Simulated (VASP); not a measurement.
# K3Ge (Fm-3m) in VASP: further runs

The runs below take K3Ge through single point, with PBE.

Program: VASP 6.6.1. These are calculated values, not measurements. Logs are shortened: lines on timing, memory, paths and dates and some standing lists are left out, and cuts for length are marked.

### Step 1. The cell of the first run

The structure is cubic, space group Fm-3m (No. 225). Conventional cell: a = 8.622 Å, b = 8.622 Å, c = 8.622 Å, α = 90.00°, β = 90.00°, γ = 90.00°. K (site symmetry -43m) has 10 K at 3.73 to 4.31 Å and 4 Ge at 3.73 Å within 4.9 Å. K (site symmetry m-3m) has 8 K at 3.73 Å and 6 Ge at 4.31 Å within 4.9 Å. Ge (site symmetry m-3m) has 14 K at 3.73 to 4.31 Å within 4.9 Å.

### Step 2. Single point, PBE, collinear spin

Contents of INCAR:

```
SYSTEM = K3Ge
PREC     = Accurate       ! precision mode
ENCUT    = 500            ! plane-wave cutoff, eV
EDIFF    = 1E-6           ! SCF threshold, eV
ISMEAR   = 0              ! smearing method
SIGMA    = 0.1            ! smearing width, eV
LREAL    = .FALSE.        ! projectors in reciprocal space
LASPH    = .TRUE.         ! aspherical terms in the spheres
NELM     = 200            ! most SCF steps
ALGO     = Normal         ! electronic algorithm
ISIF     = 2              ! what is computed and relaxed
LWAVE    = .FALSE.        ! write WAVECAR
LCHARG   = .FALSE.        ! write CHGCAR
ISPIN    = 2              ! spin polarisation
MAGMOM   = 0 0 0 0.69     ! initial moments
LORBIT   = 11             ! projections on sites
GGA      = PE             ! functional
NBANDS   = 32             ! bands
GGA_COMPAT= .FALSE.
```

Contents of KPOINTS:

```
Automatic mesh
0
G
  1 1 1
  0 0 0
```

Contents of POSCAR:

```
K3Ge
1.0
    0.0000000000      4.3110110000      4.3110110000
    4.3110110000      0.0000000000      4.3110110000
    4.3110110000      4.3110110000      0.0000000000
K Ge
3 1
Direct
    0.2500000000      0.2500000000      0.2500000000
    0.7500000000      0.7500000000      0.7500000000
    0.5000000000      0.5000000000      0.5000000000
    0.0000000000      0.0000000000      0.0000000000
```

Potentials or basis: VASP PAW PBE potentials, release 64 (K_sv, Ge_d).

The run is started by

```bash
$ cat potpaw_PBE.64/K_sv/POTCAR potpaw_PBE.64/Ge_d/POTCAR > POTCAR
$ mpirun -np 1 vasp_gam > vasp.out
```

OUTCAR:

```text
SYSTEM = K3Ge
   PREC = Accurate
   ENCUT = 500
   EDIFF = 1E-6
   ISMEAR = 0
   LREAL = .FALSE.
   LASPH = .TRUE.
   NELM = 200
   ISIF = 2
   ISPIN = 2
   LORBIT = 11
   GGA = PE

 ion  position               nearest neighbor table
   1  0.250  0.250  0.250-   3 3.73   3 3.73   3 3.73   3 3.73
   2  0.750  0.750  0.750-   3 3.73   3 3.73   3 3.73   3 3.73
   3  0.500  0.500  0.500-   1 3.73   1 3.73   1 3.73   2 3.73   2 3.73   2 3.73   2 3.73   1 3.73

   4  0.000  0.000  0.000-

  LATTYP: Found a face centered cubic cell.
 ALAT       =     8.6220220000

  Lattice vectors:

 A1 = (   0.0000000000,   4.3110110000,   4.3110110000)
 A2 = (   4.3110110000,   0.0000000000,   4.3110110000)
 A3 = (   4.3110110000,   4.3110110000,   0.0000000000)

Analysis of symmetry for initial positions (statically):
=====================================================================
 Subroutine PRICEL returns:
 Original cell was already a primitive cell.

 Routine SETGRP: Setting up the symmetry group for a
 face centered cubic supercell.

 Subroutine GETGRP returns: Found 48 space group operations
 (whereof 48 operations were pure point group operations)
 out of a pool of 48 trial point group operations.

The static configuration has the point symmetry O_h .

Analysis of symmetry for dynamics (positions and initial velocities):
=====================================================================
 Subroutine PRICEL returns:
 Original cell was already a primitive cell.

 Routine SETGRP: Setting up the symmetry group for a
 face centered cubic supercell.

 Subroutine GETGRP returns: Found 48 space group operations
 (whereof 48 operations were pure point group operations)
 out of a pool of 48 trial point group operations.

The dynamic configuration has the point symmetry O_h .

Analysis of structural, dynamic, and magnetic symmetry:
=====================================================================
 Subroutine PRICEL returns:
 Original cell was already a primitive cell.

 Routine SETGRP: Setting up the symmetry group for a
 face centered cubic supercell.

 Subroutine GETGRP returns: Found 48 space group operations
 (whereof 48 operations were pure point group operations)
 out of a pool of 48 trial point group operations.

The overall configuration has the point symmetry O_h .

 Subroutine INISYM returns: Found 48 space group operations
 (whereof 48 operations are pure point group operations),
 and found     1 'primitive' translations

----------------------------------------------------------------------------------------

                                     Primitive cell

  volume of cell :     160.2387

  direct lattice vectors                    reciprocal lattice vectors
     0.000000000  4.311011000  4.311011000    -0.115982075  0.115982075  0.115982075
     4.311011000  0.000000000  4.311011000     0.115982075 -0.115982075  0.115982075
     4.311011000  4.311011000  0.000000000     0.115982075  0.115982075 -0.115982075

  length of vectors
     6.096690224  6.096690224  6.096690224     0.200886846  0.200886846  0.200886846

  position of ions in fractional coordinates (direct lattice)
     0.250000000  0.250000000  0.250000000
     0.750000000  0.750000000  0.750000000
     0.500000000  0.500000000  0.500000000
     0.000000000  0.000000000  0.000000000

  ion indices of the primitive-cell ions
   primitive index   ion index
                 1           1
                 2           2
                 3           3
                 4           4

----------------------------------------------------------------------------------------

 KPOINTS: Automatic mesh

Automatic generation of k-mesh.
 Grid dimensions read from file:
 generate k-points for:    1    1    1

 Generating k-lattice:

  Cartesian coordinates                     Fractional coordinates (reciprocal lattice)
    -0.115982075  0.115982075  0.115982075     1.000000000  0.000000000  0.000000000
     0.115982075 -0.115982075  0.115982075     0.000000000  1.000000000  0.000000000
     0.115982075  0.115982075 -0.115982075     0.000000000  0.000000000  1.000000000

  Length of vectors
     0.200886846  0.200886846  0.200886846

  Shift w.r.t. Gamma in fractional coordinates (k-lattice)
     0.000000000  0.000000000  0.000000000

 Subroutine IBZKPT returns following result:
 ===========================================

 Found      1 irreducible k-points:

 Following reciprocal coordinates:
            Coordinates               Weight
  0.000000  0.000000  0.000000      1.000000
   k-points           NKPTS =      1   k-points in BZ     NKDIM =      1   number of bands    NBANDS=     32
   number of dos      NEDOS =    301   number of ions     NIONS =      4
   total plane-waves  NPLWV = 110592
   dimension x,y,z NGX =    48 NGY =   48 NGZ =   48
   dimension x,y,z NGXF=    96 NGYF=   96 NGZF=   96
   ions per type =               3   1
   NGX,Y,Z   is equivalent  to a cutoff of  13.09, 13.09, 13.09 a.u.
   NGXF,Y,Z  is equivalent  to a cutoff of  26.18, 26.18, 26.18 a.u.
 SYSTEM =  K3Ge
   PREC   = accura    normal or accurate (medium, high low for compatibility)
   ISTART =      0    job   : 0-new  1-cont  2-samecut
   ICHARG =      2    charge: 1-file 2-atom 10-const
   ISPIN  =      2    spin polarized calculation?
   LNONCOLLINEAR =      F non collinear calculations
   LSORBIT =      F    spin-orbit coupling
   LASPH  =      T    aspherical Exc in radial PAW
   ENCUT  =  500.0 eV  36.75 Ry    6.06 a.u.  11.12 11.12 11.12*2*pi/ulx,y,z
   NELM   =    200;   NELMIN=  2; NELMDL= -5     # of ELM steps
   EDIFF  = 0.1E-05   stopping-criterion for ELM
   LREAL  =      F    real-space projection
   EDIFFG = 0.1E-04   stopping-criterion for IOM
   NSW    =      0    number of steps for IOM
   IBRION =     -1    ionic relax: 0-MD 1-quasi-New 2-CG
   NFREE  =      0    steps in history (QN), initial steepest desc. (CG)
   ISIF   =      2    stress and relaxation
   ISYM   =      2    0-nonsym 1-usesym 2-fastsym
   POTIM  = 0.5000    time-step for ionic-motion
   TEBEG  =    0.0;   TEEND  =   0.0 temperature during run
   PSTRESS=    0.0 pullay stress
   NELECT =      41.0000    total number of electrons
   NUPDOWN=      -1.0000    fix difference up-down
   EMIN   =  10.00;   EMAX   =-10.00  energy-range for DOS
   EFERMI =   0.00;   METHOD = LEGACY
   ISMEAR =     0;   SIGMA  =   0.10  broadening in eV -4-tet -1-fermi 0-gaus
   EFERMI_NEDOS =   21; number of points for ismear=-14 and -15
   IALGO  =     38    algorithm
   IMIX   =      4    mixing-type and parameters
     AMIX     =   0.40;   BMIX     =  1.00
     AMIX_MAG =   1.60;   BMIX_MAG =  1.00
  volume/ion in A,a.u.               =      40.06       270.34
  Fermi-wavevector in a.u.,A,eV,Ry     =   1.039315  1.964020 14.696668  1.080175
  Thomas-Fermi vector in A             =   2.173839
   LORBIT       =     11    0 simple, 1 ext, 2 COOP (PROOUT), +10 PAW based schemes
   GGA     = PE    functional components
   LHFCALC =     F    Hartree Fock is set to
   AEXX    =    0.0000 exact exchange contribution
   IVDW    =     0    specifies the selected vdW correction
   LEPSILON=     F    determine dielectric tensor
   LRPA    =     F    only Hartree local field effects (RPA)
 spin polarized calculation
 Gauss-broadening in eV      SIGMA  =   0.10
  energy-cutoff  :      500.00
  volume of cell :      160.24
 maximum number of plane-waves:      2008
 NGX is ok and might be reduce to    48

 number of electron      41.0000012 magnetization       2.9994220

 Free energy of the ion-electron system (eV)
  ---------------------------------------------------
  ext. energy  EPLUGINS =         0.00000000
  ---------------------------------------------------
  free energy    TOTEN  =        -5.64146393 eV

  energy without entropy =       -5.64146393  energy(sigma->0) =       -5.64146393

 E-fermi :   1.3720     XC(G=0):  -7.3385

 val. band max:        0.9354901340   @ k =   0.0000   0.0000   0.0000
 cond. band min:       1.8228312736   @ k =   0.0000   0.0000   0.0000
 fundamental gap:      0.8873411396
 Fermi energy:         1.3719851175

 spin component 1

 k-point     1 :       0.0000    0.0000    0.0000
  band No.  band energies     occupation
      1     -30.4262      1.00000
      2     -30.2797      1.00000
      3     -30.2754      1.00000
      4     -22.6933      1.00000
      5     -22.6933      1.00000
      6     -22.6933      1.00000
      7     -22.6915      1.00000
      8     -22.6915      1.00000
      9     -13.9782      1.00000
     10     -13.9782      1.00000
     11     -13.9782      1.00000
     12     -13.8246      1.00000
     13     -13.8246      1.00000
     14     -13.8246      1.00000
     15     -13.7031      1.00000
     16     -13.7031      1.00000
     17     -13.7031      1.00000
     18      -6.9941      1.00000
     19       0.0846      1.00000
     20       0.0846      1.00000
     21       0.0846      1.00000
     22       0.7272      1.00000
     23       3.2457      0.00000
     24       3.2457      0.00000
     25       4.0030      0.00000
     26       4.0030      0.00000
     27       4.0030      0.00000
     28       5.6075      0.00000
     29       5.6075      0.00000
     30       5.6075      0.00000
     31       7.0677      0.00000
     32       7.0677      0.00000
 Fermi energy:         1.3719851175

 spin component 2

 k-point     1 :       0.0000    0.0000    0.0000
  band No.  band energies     occupation
      1     -30.4057      1.00000
      2     -30.2439      1.00000
      3     -30.2388      1.00000
      4     -22.5295      1.00000
      5     -22.5295      1.00000
      6     -22.5295      1.00000
      7     -22.5271      1.00000
      8     -22.5271      1.00000
      9     -13.9658      1.00000
     10     -13.9658      1.00000
     11     -13.9658      1.00000
     12     -13.7881      1.00000
     13     -13.7881      1.00000
     14     -13.7881      1.00000
     15     -13.6676      1.00000
     16     -13.6676      1.00000
     17     -13.6676      1.00000
     18      -5.3115      1.00000
     19       0.9355      1.00000
     20       1.8228      0.00000
     21       1.8228      0.00000
     22       1.8228      0.00000
     23       3.6194      0.00000
     24       3.6194      0.00000
     25       4.2540      0.00000
     26       4.2540      0.00000
     27       4.2540      0.00000
     28       5.9174      0.00000
     29       5.9174      0.00000
     30       5.9174      0.00000
     31       7.4557      0.00000
     32       7.4557      0.00000

------------------------ aborting loop because EDIFF is reached ----------------------------------------

  FORCE on cell =-STRESS in cart. coord.  units (eV):
  Direction    XX          YY          ZZ          XY          YZ          ZX
  --------------------------------------------------------------------------------------
  -------------------------------------------------------------------------------------
  Total        4.5810260      4.5810260      4.5810260     -0.0000000      0.0000000     -0.0000000
  in kB       45.8042684     45.8042684     45.8042684     -0.0000000      0.0000000     -0.0000000
  external PRESSURE =      45.8042684 kB  Pullay stress =       0.0000000 kB

 VOLUME and BASIS-vectors are now :
 -----------------------------------------------------------------------------
  energy-cutoff  :      500.00
  volume of cell :      160.24
      direct lattice vectors                 reciprocal lattice vectors
     0.000000000  4.311011000  4.311011000    -0.115982075  0.115982075  0.115982075
     4.311011000  0.000000000  4.311011000     0.115982075 -0.115982075  0.115982075
     4.311011000  4.311011000  0.000000000     0.115982075  0.115982075 -0.115982075

 POSITION                                       TOTAL-FORCE (eV/Angst)
 -----------------------------------------------------------------------------------
      2.15551      2.15551      2.15551         0.000000     -0.000000     -0.000000
      6.46652      6.46652      6.46652        -0.000000      0.000000      0.000000
      4.31101      4.31101      4.31101        -0.000000      0.000000     -0.000000
      0.00000      0.00000      0.00000        -0.000000      0.000000     -0.000000
 -----------------------------------------------------------------------------------
    total drift:                               -0.000000     -0.000000     -0.000000

  FREE ENERGIE OF THE ION-ELECTRON SYSTEM (eV)
  ---------------------------------------------------
  free  energy   TOTEN  =        -5.6414639263 eV

  energy  without entropy=       -5.6414639260  energy(sigma->0) =       -5.64146393

 total charge

# of ion       s       p       d       tot
------------------------------------------
    1        1.999   5.515   0.034   7.549
    2        1.999   5.515   0.034   7.549
    3        2.027   5.521   0.000   7.548
    4        1.381   0.886   9.953  12.220
--------------------------------------------------
tot          7.406  17.439  10.021  34.866

 magnetization (x)

# of ion       s       p       d       tot
------------------------------------------
    1       -0.001   0.006   0.034   0.039
    2       -0.001   0.006   0.034   0.039
    3       -0.003   0.018  -0.000   0.015
    4        0.006   0.886  -0.000   0.892
--------------------------------------------------
tot          0.001   0.917   0.067   0.985
```

Wall time 32 s (1 thread of Intel Xeon (Emerald Rapids), shared host); peak memory 0.38 GiB.

What came out:

```
Free energy                                           : -5.6415 eV
Pressure                                              : 4.6 GPa
Net moment                                            : 3.00 μB per cell
Site moments                                          : K +0.04, +0.01 (each value once); Ge +0.89 μB
Valence electrons inside the program's atomic spheres : K 7.55; Ge 12.22
```

Levels at points of the mesh, in eV from the Fermi level:
Spin up:
| k point | band 18 | band 19 | band 20 | band 21 | band 22 | band 23 | band 24 | band 25 | band 26 | band 27 |
| --- | --- | --- | --- | --- | --- | --- | --- | --- | --- | --- |
| (0.00, 0.00, 0.00) | -8.37 | -1.29 | -1.29 | -1.29 | -0.64 | 1.87 | 1.87 | 2.63 | 2.63 | 2.63 |
Spin down:
```tsv
k point	band 17	band 18	band 19	band 20	band 21	band 22
(0.00, 0.00, 0.00)	-15.04	-6.68	-0.44	0.45	0.45	0.45
```

Caveat: the k points lie up to 1.26 Å⁻¹ apart, too coarse for converged energies, forces and pressures.

### Step 3. Single point, PBE, collinear spin

Contents of INCAR:

```
PREC = Accurate ; ENCUT = 500
EDIFF = 1E-6 ; ISMEAR = 0
SIGMA = 0.1 ; LREAL = F
LASPH = T ; NELM = 200
ALGO = Normal ; ISIF = 2
LWAVE = F ; LCHARG = F
ISPIN = 2 ; MAGMOM = 0 0 0 0.69
LORBIT = 11 ; GGA = PE
NELECT = 41.5 ; NBANDS = 32
GGA_COMPAT = F
```

Contents of KPOINTS:

```
regular mesh
0
Gamma
  1 1 1
```

POSCAR is that of step 2.

Potentials or basis: VASP PAW PBE potentials, release 64 (K_sv, Ge_d).

The run is started by

```bash
$ cat potpaw_PBE.64/K_sv/POTCAR potpaw_PBE.64/Ge_d/POTCAR > POTCAR
$ mpirun -np 1 vasp_gam > vasp.out
```

OUTCAR:

```text
PREC = Accurate
   ENCUT = 500
   EDIFF = 1E-6
   ISMEAR = 0
   LREAL = F
   LASPH = T
   NELM = 200
   ISIF = 2
   ISPIN = 2
   LORBIT = 11
   GGA = PE
   NELECT = 41.5

 ion  position               nearest neighbor table
   1  0.250  0.250  0.250-   3 3.73   3 3.73   3 3.73   3 3.73
   2  0.750  0.750  0.750-   3 3.73   3 3.73   3 3.73   3 3.73
   3  0.500  0.500  0.500-   1 3.73   1 3.73   1 3.73   2 3.73   2 3.73   2 3.73   2 3.73   1 3.73

   4  0.000  0.000  0.000-

  LATTYP: Found a face centered cubic cell.
 ALAT       =     8.6220220000

  Lattice vectors:

 A1 = (   0.0000000000,   4.3110110000,   4.3110110000)
 A2 = (   4.3110110000,   0.0000000000,   4.3110110000)
 A3 = (   4.3110110000,   4.3110110000,   0.0000000000)

Analysis of symmetry for initial positions (statically):
[... 251 lines left out ...]

  FORCE on cell =-STRESS in cart. coord.  units (eV):
  Direction    XX          YY          ZZ          XY          YZ          ZX
  --------------------------------------------------------------------------------------
  -------------------------------------------------------------------------------------
  Total        5.9707521      5.9707521      5.9707521      0.0000000     -0.0000000      0.0000000
  in kB       59.6997113     59.6997113     59.6997113      0.0000000     -0.0000000      0.0000000
  external PRESSURE =      59.6997113 kB  Pullay stress =       0.0000000 kB

 VOLUME and BASIS-vectors are now :
 -----------------------------------------------------------------------------
  energy-cutoff  :      500.00
  volume of cell :      160.24
      direct lattice vectors                 reciprocal lattice vectors
     0.000000000  4.311011000  4.311011000    -0.115982075  0.115982075  0.115982075
     4.311011000  0.000000000  4.311011000     0.115982075 -0.115982075  0.115982075
     4.311011000  4.311011000  0.000000000     0.115982075  0.115982075 -0.115982075

 POSITION                                       TOTAL-FORCE (eV/Angst)
 -----------------------------------------------------------------------------------
      2.15551      2.15551      2.15551        -0.000000     -0.000000     -0.000000
      6.46652      6.46652      6.46652         0.000000      0.000000      0.000000
      4.31101      4.31101      4.31101         0.000000      0.000000      0.000000
      0.00000      0.00000      0.00000         0.000000     -0.000000      0.000000
 -----------------------------------------------------------------------------------
    total drift:                               -0.000000     -0.000000     -0.000000

  FREE ENERGIE OF THE ION-ELECTRON SYSTEM (eV)
  ---------------------------------------------------
  free  energy   TOTEN  =        -4.8270063306 eV

  energy  without entropy=       -4.7740049423  energy(sigma->0) =       -4.80050564

 total charge

# of ion       s       p       d       tot
------------------------------------------
    1        1.999   5.516   0.052   7.567
    2        1.999   5.516   0.052   7.567
    3        2.029   5.532   0.000   7.561
    4        1.367   0.945   9.953  12.264
--------------------------------------------------
tot          7.393  17.508  10.057  34.959

 magnetization (x)

# of ion       s       p       d       tot
------------------------------------------
    1       -0.001   0.005   0.029   0.034
    2       -0.001   0.005   0.029   0.034
    3       -0.003   0.016  -0.000   0.013
    4        0.004   0.698  -0.000   0.702
--------------------------------------------------
tot          0.000   0.725   0.058   0.783
```

Wall time 43 s (1 thread of Intel Xeon 8481C, shared host); peak memory 0.38 GiB.

Results:

| Item | Value |
| --- | --- |
| Free energy | -4.8270 eV |
| Net moment | 2.50 μB per cell |
| Site moments | K +0.03, +0.01 (each value once); Ge +0.70 μB |
| Valence electrons inside the program's atomic spheres | K 7.57, 7.56 (each value once); Ge 12.26 |

Levels at points of the mesh, in eV from the Fermi level:
Spin up:
```csv
k point,band 18,band 19,band 20,band 21,band 22,band 23,band 24,band 25,band 26,band 27
"(0.00, 0.00, 0.00)",-8.16,-1.25,-1.25,-1.25,-0.96,1.54,1.54,2.27,2.27,2.27
```
Spin down:
```tsv
k point	band 16	band 17	band 18	band 19	band 20	band 21	band 22	band 23
(0.00, 0.00, 0.00)	-15.39	-15.39	-6.88	-0.77	0.07	0.07	0.07	1.85
```

Caveat: the k points lie up to 1.26 Å⁻¹ apart, too coarse for converged energies, forces and pressures; the cell carries a net charge on a neutralising background, which shifts energy and pressure; the cell is charged against a uniform background, so pressure and absolute levels hang on convention.
